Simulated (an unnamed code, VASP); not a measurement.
Si: VASP beside the unnamed code

```
CELL_PARAMETERS angstrom
2.26755 0.00000 0.00000
-1.13378 1.96376 0.00000
0.00000 0.00000 3.58922
ATOMIC_POSITIONS crystal
Si 0.33333 0.66667 0.25000
Si 0.66667 0.33333 0.75000
```

Alike in both runs: task relaxation of cell and atoms; functional PBEsol; k mesh 12 × 12 × 6; occupations gaussian, width 0.1 eV; no spin polarisation.

|  | VASP | unnamed code |
| --- | --- | --- |
| version | VASP 6.6.1 | unnamed code |
| potentials or method | VASP PAW PBE potentials, release 64 (Si), cutoff 500 eV | scalar-relativistic, plane waves, PAW |
| valence electrons in the cell | 8 | 8 |

VASP gave:

- gap on the k mesh at the Fermi level, each at its own relaxed structure (eV): none
- relaxed volume (Å³/atom): 13.98
- relaxed cell length with the largest relative difference (Å): 4.422

Question: Which values does the unnamed code return?

Answer: gap on the k mesh at the Fermi level, each at its own relaxed structure (eV): none; relaxed volume (Å³/atom): 13.90; relaxed cell length with the largest relative difference (Å): 4.494.

VASP's potentials were made for PBE, not for PBEsol. A gap of «none» marks a metal or a gap that the smearing closes.

Noted on VASP's run: the volume moved by over 15 %.

How long it took:

|  | VASP | unnamed code |
| --- | --- | --- |
| wall time | not given | 14 s |
| run on | 1 core | 1 thread |
| processor | Intel Xeon 6975P-C (Granite Rapids) | Arm Neoverse V2 |
| launch command | `mpirun -np 1 vasp_std > vasp.out` | `dft run input.yaml --threads 1 --pin off --max-ram 2560MiB --backend cpu --events-out ev --progress --plain --runs-dir out` |

Each time is that of a single run on a shared host, so it is rough. The unnamed code's time covers its whole relaxation, of 18 steps. The unnamed code was a development build. These times show the scale of the cost.
